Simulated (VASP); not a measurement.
# Cr (Fm-3m) in VASP: further runs

Runs on Cr. Level: PBE. Tasks: single point.

Everything below comes from runs of VASP 6.6.1. Logs are shortened: lines on timing, memory, paths and dates and some standing lists are left out, and cuts for length are marked.

## 1. The cell of the first run

Symmetry: Fm-3m, No. 225, cubic system. Conventional cell: a = 3.621 Å, b = 3.621 Å, c = 3.621 Å, α = 90.00°, β = 90.00°, γ = 90.00°. Within 3.4 Å of Cr (site symmetry m-3m) lie 12 Cr at 2.56 Å.

## 2. Single point, PBE, collinear spin, ferromagnetic start

INCAR

```
ALGO     = Normal         # electronic algorithm
EDIFF    = 1E-7           # SCF threshold, eV
ENCUT    = 520            # plane-wave cutoff, eV
GGA      = PE             # functional
ISIF     = 2              # what is computed and relaxed
ISMEAR   = 0              # smearing method
ISPIN    = 2              # spin polarisation
LASPH    = True           # aspherical terms in the spheres
LCHARG   = False          # write CHGCAR
LMAXMIX  = 4              # l up to which the mixer works
LORBIT   = 11             # projections on sites
LREAL    = False          # projectors in reciprocal space
LWAVE    = False          # write WAVECAR
MAGMOM   = 0.05           # initial moments
NBANDS   = 16             # bands
NELM     = 150            # most SCF steps
PREC     = Accurate       # precision mode
SIGMA    = 0.05           # smearing width, eV
```

KPOINTS

```
k-points
0
Gamma
  20 20 20
```

POSCAR

```
Cr
1.0
    0.0000000000      1.8106427997      1.8106427997
    1.8106427997      0.0000000000      1.8106427997
    1.8106427997      1.8106427997      0.0000000000
Cr
1
Direct
    0.0000000000      0.0000000000      0.0000000000
```

Potentials or basis: VASP PAW PBE potentials, release 64 (Cr_pv).

Started as:

```bash
$ cat potpaw_PBE.64/Cr_pv/POTCAR > POTCAR
$ mpirun -np 1 vasp_std > vasp.out
```

OUTCAR:

```text
EDIFF = 1E-7
   ENCUT = 520
   GGA = PE
   ISIF = 2
   ISMEAR = 0
   ISPIN = 2
   LASPH = True
   LORBIT = 11
   LREAL = False
   NELM = 150
   PREC = Accurate

 ion  position               nearest neighbor table
   1  0.000  0.000  0.000-

  LATTYP: Found a face centered cubic cell.
 ALAT       =     3.6212855994

  Lattice vectors:

 A1 = (   0.0000000000,   1.8106427997,   1.8106427997)
 A2 = (   1.8106427997,   0.0000000000,   1.8106427997)
 A3 = (   1.8106427997,   1.8106427997,   0.0000000000)

Analysis of symmetry for initial positions (statically):
=====================================================================
 Subroutine PRICEL returns:
 Original cell was already a primitive cell.

 Routine SETGRP: Setting up the symmetry group for a
 face centered cubic supercell.

 Subroutine GETGRP returns: Found 48 space group operations
 (whereof 48 operations were pure point group operations)
 out of a pool of 48 trial point group operations.

The static configuration has the point symmetry O_h .

Analysis of symmetry for dynamics (positions and initial velocities):
=====================================================================
 Subroutine PRICEL returns:
 Original cell was already a primitive cell.

 Routine SETGRP: Setting up the symmetry group for a
 face centered cubic supercell.

 Subroutine GETGRP returns: Found 48 space group operations
 (whereof 48 operations were pure point group operations)
 out of a pool of 48 trial point group operations.

The dynamic configuration has the point symmetry O_h .

Analysis of structural, dynamic, and magnetic symmetry:
=====================================================================
 Subroutine PRICEL returns:
 Original cell was already a primitive cell.

 Routine SETGRP: Setting up the symmetry group for a
 face centered cubic supercell.

 Subroutine GETGRP returns: Found 48 space group operations
 (whereof 48 operations were pure point group operations)
 out of a pool of 48 trial point group operations.

The overall configuration has the point symmetry O_h .

 Subroutine INISYM returns: Found 48 space group operations
 (whereof 48 operations are pure point group operations),
 and found     1 'primitive' translations

----------------------------------------------------------------------------------------

                                     Primitive cell

  volume of cell :      11.8721

  direct lattice vectors                    reciprocal lattice vectors
     0.000000000  1.810642800  1.810642800    -0.276145024  0.276145024  0.276145024
     1.810642800  0.000000000  1.810642800     0.276145024 -0.276145024  0.276145024
     1.810642800  1.810642800  0.000000000     0.276145024  0.276145024 -0.276145024

  length of vectors
     2.560635604  2.560635604  2.560635604     0.478297212  0.478297212  0.478297212

  position of ions in fractional coordinates (direct lattice)
     0.000000000  0.000000000  0.000000000

  ion indices of the primitive-cell ions
   primitive index   ion index
                 1           1

----------------------------------------------------------------------------------------

 KPOINTS: k-points

Automatic generation of k-mesh.
 Grid dimensions read from file:
 generate k-points for:   20   20   20

 Generating k-lattice:

  Cartesian coordinates                     Fractional coordinates (reciprocal lattice)
    -0.013807251  0.013807251  0.013807251     0.050000000  0.000000000  0.000000000
     0.013807251 -0.013807251  0.013807251     0.000000000  0.050000000  0.000000000
     0.013807251  0.013807251 -0.013807251     0.000000000  0.000000000  0.050000000

  Length of vectors
     0.023914861  0.023914861  0.023914861

  Shift w.r.t. Gamma in fractional coordinates (k-lattice)
     0.000000000  0.000000000  0.000000000

 Subroutine IBZKPT returns following result:
 ===========================================

 Found    256 irreducible k-points:

 Following reciprocal coordinates:
            Coordinates               Weight
  0.000000  0.000000  0.000000      1.000000
  0.050000  0.000000  0.000000      8.000000
  0.100000  0.000000  0.000000      8.000000
  0.150000  0.000000  0.000000      8.000000
  0.200000  0.000000  0.000000      8.000000
  0.250000  0.000000  0.000000      8.000000
[... 16 lines left out ...]
 -0.400000  0.050000  0.000000     24.000000
 -0.350000  0.050000  0.000000     24.000000
 [... further k-points ...]
   k-points           NKPTS =    256   k-points in BZ     NKDIM =    256   number of bands    NBANDS=     16
   number of dos      NEDOS =    301   number of ions     NIONS =      1
   total plane-waves  NPLWV =   8000
   dimension x,y,z NGX =    20 NGY =   20 NGZ =   20
   dimension x,y,z NGXF=    40 NGYF=   40 NGZF=   40
   ions per type =               1
   NGX,Y,Z   is equivalent  to a cutoff of  12.98, 12.98, 12.98 a.u.
   NGXF,Y,Z  is equivalent  to a cutoff of  25.97, 25.97, 25.97 a.u.
 SYSTEM =  unknown system
   PREC   = accura    normal or accurate (medium, high low for compatibility)
   ISTART =      0    job   : 0-new  1-cont  2-samecut
   ICHARG =      2    charge: 1-file 2-atom 10-const
   ISPIN  =      2    spin polarized calculation?
   LNONCOLLINEAR =      F non collinear calculations
   LSORBIT =      F    spin-orbit coupling
   LASPH  =      T    aspherical Exc in radial PAW
   ENCUT  =  520.0 eV  38.22 Ry    6.18 a.u.   4.76  4.76  4.76*2*pi/ulx,y,z
   NELM   =    150;   NELMIN=  2; NELMDL= -5     # of ELM steps
   EDIFF  = 0.1E-06   stopping-criterion for ELM
   LREAL  =      F    real-space projection
   EDIFFG = 0.1E-05   stopping-criterion for IOM
   NSW    =      0    number of steps for IOM
   IBRION =     -1    ionic relax: 0-MD 1-quasi-New 2-CG
   NFREE  =      0    steps in history (QN), initial steepest desc. (CG)
   ISIF   =      2    stress and relaxation
   ISYM   =      2    0-nonsym 1-usesym 2-fastsym
   POTIM  = 0.5000    time-step for ionic-motion
   TEBEG  =    0.0;   TEEND  =   0.0 temperature during run
   PSTRESS=    0.0 pullay stress
   NELECT =      12.0000    total number of electrons
   NUPDOWN=      -1.0000    fix difference up-down
   EMIN   =  10.00;   EMAX   =-10.00  energy-range for DOS
   EFERMI =   0.00;   METHOD = LEGACY
   ISMEAR =     0;   SIGMA  =   0.05  broadening in eV -4-tet -1-fermi 0-gaus
   EFERMI_NEDOS =   21; number of points for ismear=-14 and -15
   IALGO  =     38    algorithm
   IMIX   =      4    mixing-type and parameters
     AMIX     =   0.40;   BMIX     =  1.00
     AMIX_MAG =   1.60;   BMIX_MAG =  1.00
  volume/ion in A,a.u.               =      11.87        80.12
  Fermi-wavevector in a.u.,A,eV,Ry     =   1.642955  3.104736 36.726244  2.699303
  Thomas-Fermi vector in A             =   2.733171
   LORBIT       =     11    0 simple, 1 ext, 2 COOP (PROOUT), +10 PAW based schemes
   GGA     = PE    functional components
   LHFCALC =     F    Hartree Fock is set to
   AEXX    =    0.0000 exact exchange contribution
   IVDW    =     0    specifies the selected vdW correction
   LEPSILON=     F    determine dielectric tensor
   LRPA    =     F    only Hartree local field effects (RPA)
 spin polarized calculation
 Gauss-broadening in eV      SIGMA  =   0.05
  energy-cutoff  :      520.00
  volume of cell :       11.87
 maximum number of plane-waves:       332
   NGX =  9   NGY =  9   NGZ =  9

 number of electron      12.0000010 magnetization      -0.0000292

 number of electron      12.0000010 magnetization       0.0000080

 Free energy of the ion-electron system (eV)
  ---------------------------------------------------
  ext. energy  EPLUGINS =         0.00000000
  ---------------------------------------------------
  free energy    TOTEN  =        -9.12432943 eV

  energy without entropy =       -9.12227187  energy(sigma->0) =       -9.12330065

 E-fermi :  10.3318     XC(G=0): -13.4996

 val. band max:       10.3283700183   @ k =   0.2000   0.1000   0.0000
 cond. band min:      10.3353500792   @ k =  -0.4500   0.3500   0.0500
 fundamental gap:      0.0069800609
 Fermi energy:        10.3318184334

 spin component 1

 k-point     1 :       0.0000    0.0000    0.0000
  band No.  band energies     occupation
      1     -32.0225      1.00000
      2     -32.0225      1.00000
      3     -32.0225      1.00000
      4       2.8368      1.00000
      5       9.9165      1.00000
      6       9.9165      1.00000
[... 8 lines left out ...]
     15      40.7160      0.00000
     16      41.3670      0.00000
[... 419 lines left out ...]
 k-point    24 :      -0.3500    0.0500    0.0000
  band No.  band energies     occupation
      1     -32.7255      1.00000
      2     -32.1359      1.00000
      3     -32.1082      1.00000
      4       6.2757      1.00000
      5       9.7573      1.00000
      6       9.9308      1.00000
[... 8 lines left out ...]
     15      38.0859      0.00000
     16      39.0472      0.00000

 [... further k-points ...]

 spin component 2

 k-point     1 :       0.0000    0.0000    0.0000
  band No.  band energies     occupation
      1     -32.0225      1.00000
      2     -32.0225      1.00000
      3     -32.0225      1.00000
      4       2.8368      1.00000
      5       9.9165      1.00000
      6       9.9165      1.00000
[... 8 lines left out ...]
     15      40.7161      0.00000
     16      41.3670      0.00000
[... 419 lines left out ...]
 k-point    24 :      -0.3500    0.0500    0.0000
  band No.  band energies     occupation
      1     -32.7255      1.00000
      2     -32.1359      1.00000
      3     -32.1081      1.00000
      4       6.2757      1.00000
      5       9.7573      1.00000
      6       9.9308      1.00000
[... 8 lines left out ...]
     15      38.0859      0.00000
     16      39.0472      0.00000

 [... further k-points ...]

------------------------ aborting loop because EDIFF is reached ----------------------------------------

  FORCE on cell =-STRESS in cart. coord.  units (eV):
  Direction    XX          YY          ZZ          XY          YZ          ZX
  --------------------------------------------------------------------------------------
  -------------------------------------------------------------------------------------
  Total       -0.0345400     -0.0345400     -0.0345400      0.0000000     -0.0000000      0.0000000
  in kB       -4.6612755     -4.6612755     -4.6612755      0.0000000     -0.0000000      0.0000000
  external PRESSURE =      -4.6612755 kB  Pullay stress =       0.0000000 kB

 VOLUME and BASIS-vectors are now :
 -----------------------------------------------------------------------------
  energy-cutoff  :      520.00
  volume of cell :       11.87
      direct lattice vectors                 reciprocal lattice vectors
     0.000000000  1.810642800  1.810642800    -0.276145024  0.276145024  0.276145024
     1.810642800  0.000000000  1.810642800     0.276145024 -0.276145024  0.276145024
     1.810642800  1.810642800  0.000000000     0.276145024  0.276145024 -0.276145024

 POSITION                                       TOTAL-FORCE (eV/Angst)
 -----------------------------------------------------------------------------------
      0.00000      0.00000      0.00000         0.000000     -0.000000     -0.000000
 -----------------------------------------------------------------------------------
    total drift:                               -0.000000     -0.000000     -0.000000

  FREE ENERGIE OF THE ION-ELECTRON SYSTEM (eV)
  ---------------------------------------------------
  free  energy   TOTEN  =        -9.1243294306 eV

  energy  without entropy=       -9.1222718720  energy(sigma->0) =       -9.12330065

 total charge

# of ion       s       p       d       tot
------------------------------------------
    1        0.441   6.372   4.200  11.014

 magnetization (x)

# of ion       s       p       d       tot
------------------------------------------
    1        0.000  -0.000   0.000   0.000
```

It took 3.2 min on 1 thread of AMD EPYC 7R13, shared host; peak memory 0.16 GiB.

Results:

- Free energy: -9.1243 eV
- Pressure: -0.5 GPa
- Band gap on the k mesh: zero (filled and empty bands overlap)
- Net moment: 0.00 μB per cell
- Valence electrons inside the program's atomic spheres: Cr 11.01

## 3. Single point, PBE, collinear spin, ferromagnetic start

This run uses another cell than the first one, of 11.94 Å³/atom, 1.006 times its volume.

INCAR

```
PREC = Accurate
ENCUT = 520
EDIFF = 1E-6
ISMEAR = 0
SIGMA = 0.05
LREAL = False
LASPH = True
NELM = 150
ALGO = Normal
ISIF = 2
LWAVE = False
LCHARG = False
ISPIN = 2
MAGMOM = 2
LORBIT = 11
LMAXMIX = 4
GGA = PE
NBANDS = 16
```

KPOINTS

```
Automatic mesh
0
Gamma
  20 20 20
```

POSCAR

```
Cr
1.0
    0.0000000000      1.8142844890      1.8142844890
    1.8142844890      0.0000000000      1.8142844890
    1.8142844890      1.8142844890      0.0000000000
Cr
1
Direct
    0.0000000000      0.0000000000      0.0000000000
```

Potentials or basis: VASP PAW PBE potentials, release 64 (Cr_pv).

Started as:

```bash
$ cat potpaw_PBE.64/Cr_pv/POTCAR > POTCAR
$ mpirun -np 1 vasp_std > vasp.out
```

OUTCAR:

```text
PREC = Accurate
   ENCUT = 520
   EDIFF = 1E-6
   ISMEAR = 0
   LREAL = False
   LASPH = True
   NELM = 150
   ISIF = 2
   ISPIN = 2
   LORBIT = 11
   GGA = PE

 ion  position               nearest neighbor table
   1  0.000  0.000  0.000-

  LATTYP: Found a face centered cubic cell.
 ALAT       =     3.6285689780

  Lattice vectors:

 A1 = (   0.0000000000,   1.8142844890,   1.8142844890)
 A2 = (   1.8142844890,   0.0000000000,   1.8142844890)
 A3 = (   1.8142844890,   1.8142844890,   0.0000000000)

Analysis of symmetry for initial positions (statically):
=====================================================================
 Subroutine PRICEL returns:
 Original cell was already a primitive cell.

 Routine SETGRP: Setting up the symmetry group for a
 face centered cubic supercell.

 Subroutine GETGRP returns: Found 48 space group operations
 (whereof 48 operations were pure point group operations)
 out of a pool of 48 trial point group operations.

The static configuration has the point symmetry O_h .

Analysis of symmetry for dynamics (positions and initial velocities):
[... 637 lines left out ...]

 [... further k-points ...]

 spin component 2

 k-point     1 :       0.0000    0.0000    0.0000
  band No.  band energies     occupation
      1     -32.1155      1.00000
      2     -32.1155      1.00000
      3     -32.1155      1.00000
      4       2.7751      1.00000
      5       9.8387      1.00000
      6       9.8387      1.00000
[... 435 lines left out ...]
      5       9.6741      1.00000
      6       9.8524      1.00000
[... 8 lines left out ...]
     15      37.8901      0.00000
     16      38.8589      0.00000

 [... further k-points ...]

------------------------ aborting loop because EDIFF is reached ----------------------------------------

  FORCE on cell =-STRESS in cart. coord.  units (eV):
  Direction    XX          YY          ZZ          XY          YZ          ZX
  --------------------------------------------------------------------------------------
  -------------------------------------------------------------------------------------
  Total       -0.1399928     -0.1399928     -0.1399928      0.0000000      0.0000000      0.0000000
  in kB      -18.7789015    -18.7789015    -18.7789015      0.0000000      0.0000000      0.0000000
  external PRESSURE =     -18.7789015 kB  Pullay stress =       0.0000000 kB

 VOLUME and BASIS-vectors are now :
 -----------------------------------------------------------------------------
  energy-cutoff  :      520.00
  volume of cell :       11.94
      direct lattice vectors                 reciprocal lattice vectors
     0.000000000  1.814284489  1.814284489    -0.275590737  0.275590737  0.275590737
     1.814284489  0.000000000  1.814284489     0.275590737 -0.275590737  0.275590737
     1.814284489  1.814284489  0.000000000     0.275590737  0.275590737 -0.275590737

 POSITION                                       TOTAL-FORCE (eV/Angst)
 -----------------------------------------------------------------------------------
      0.00000      0.00000      0.00000         0.000000      0.000000     -0.000000
 -----------------------------------------------------------------------------------
    total drift:                               -0.000000     -0.000000     -0.000000

  FREE ENERGIE OF THE ION-ELECTRON SYSTEM (eV)
  ---------------------------------------------------
  free  energy   TOTEN  =        -9.1238418807 eV

  energy  without entropy=       -9.1217466432  energy(sigma->0) =       -9.12279426

 total charge

# of ion       s       p       d       tot
------------------------------------------
    1        0.439   6.369   4.193  11.001

 magnetization (x)

# of ion       s       p       d       tot
------------------------------------------
    1        0.000  -0.000  -0.000  -0.000
```

OSZICAR:

```text
N       E                     dE             d eps       ncg     rms          rms(c)
DAV:   1     0.803452712142E+02    0.80345E+02   -0.64697E+03 16744   0.891E+02
DAV:   2    -0.878909443852E+01   -0.89134E+02   -0.84836E+02 17848   0.246E+02
DAV:   3    -0.102868640169E+02   -0.14978E+01   -0.14949E+01 18600   0.350E+01
DAV:   4    -0.102921652199E+02   -0.53012E-02   -0.53011E-02 19456   0.207E+00
DAV:   5    -0.102922056860E+02   -0.40466E-04   -0.40466E-04 18936   0.162E-01    0.138E+01
DAV:   6    -0.911757308706E+01    0.11746E+01   -0.21210E+00 16688   0.254E+01    0.275E+00
DAV:   7    -0.912465110939E+01   -0.70780E-02   -0.66170E-02 17432   0.256E+00    0.176E+00
DAV:   8    -0.912484358611E+01   -0.19248E-03   -0.25967E-03 19408   0.696E-01    0.834E-01
DAV:   9    -0.912356641131E+01    0.12772E-02   -0.17866E-03 18552   0.569E-01    0.152E-01
DAV:  10    -0.912382175510E+01   -0.25534E-03   -0.40930E-04 17936   0.188E-01    0.619E-02
DAV:  11    -0.912383831924E+01   -0.16564E-04   -0.15526E-05 19760   0.338E-02    0.283E-02
DAV:  12    -0.912384236720E+01   -0.40480E-05   -0.54891E-06 17624   0.297E-02    0.473E-03
DAV:  13    -0.912384188066E+01    0.48654E-06   -0.45023E-07  9736   0.648E-03
   1 F= -.91238419E+01 E0= -.91227943E+01  d E =-.209524E-02  mag=    -0.0002
```

Run time: 3.4 min. Hardware: 1 thread of AMD EPYC 7R13, shared host; peak memory 0.16 GiB.

Results:

- Free energy: -9.1238 eV
- Pressure: -1.9 GPa
- Band gap on the k mesh: zero (filled and empty bands overlap)
- Net moment: 0.00 μB per cell
- Valence electrons inside the program's atomic spheres: Cr 11.00

Caveat: the starting moments collapsed, and a magnetic state may lie lower.

## 4. Single point, PBE

INCAR

```
PREC = Accurate
ENCUT = 500
EDIFF = 1E-6
ISMEAR = 0
SIGMA = 0.05
LREAL = False
LASPH = True
NELM = 120
ALGO = Normal
ISIF = 2
LWAVE = False
LCHARG = False
GGA = PE
NBANDS = 12
GGA_COMPAT = False
```

KPOINTS is that of step 3.

POSCAR

```
Cr
1.0
    0.0000000000      1.8106427997      1.8106427997
    1.8106427997      0.0000000000      1.8106427997
    1.8106427997      1.8106427997      0.0000000000
Cr
1
Direct
    0.0000000000      0.0000000000      0.0000000000
```

Started as:

```bash
$ cat potpaw_PBE.64/Cr_pv/POTCAR > POTCAR
$ mpirun -np 1 vasp_std > vasp.out
```

Wall time 46 s (1 thread of Intel Xeon 8259CL, shared host); peak memory 0.15 GiB.

The run converged. Its results:

| Quantity | Value |
| --- | --- |
| Free energy | -9.1242 eV |
| Pressure | -0.6 GPa |
| Band gap on the k mesh | zero (band 6 reaches 12.85 eV, above the bottom of band 7 at 9.92 eV) |

Levels at points of the mesh, in eV from the Fermi level:
| k point | band 2 | band 3 | band 4 | band 5 | band 6 | band 7 | band 8 | band 9 | band 10 | band 11 |
| --- | --- | --- | --- | --- | --- | --- | --- | --- | --- | --- |
| (0.00, 0.00, 0.00) | -42.35 | -42.35 | -7.50 | -0.42 | -0.42 | -0.42 | 1.34 | 1.34 | 7.54 | 19.82 |
| (0.50, 0.00, 0.00) | -42.46 | -42.46 | -3.89 | -0.54 | -0.54 | 0.84 | 2.54 | 2.54 | 7.53 | 9.39 |
| (0.50, 0.50, 0.00) | -42.65 | -42.65 | -4.10 | -3.26 | 2.51 | 2.86 | 2.86 | 3.72 | 7.53 | 12.38 |

Caveat: the run has no spin polarisation.

(Part 1 of 2 ends here.)
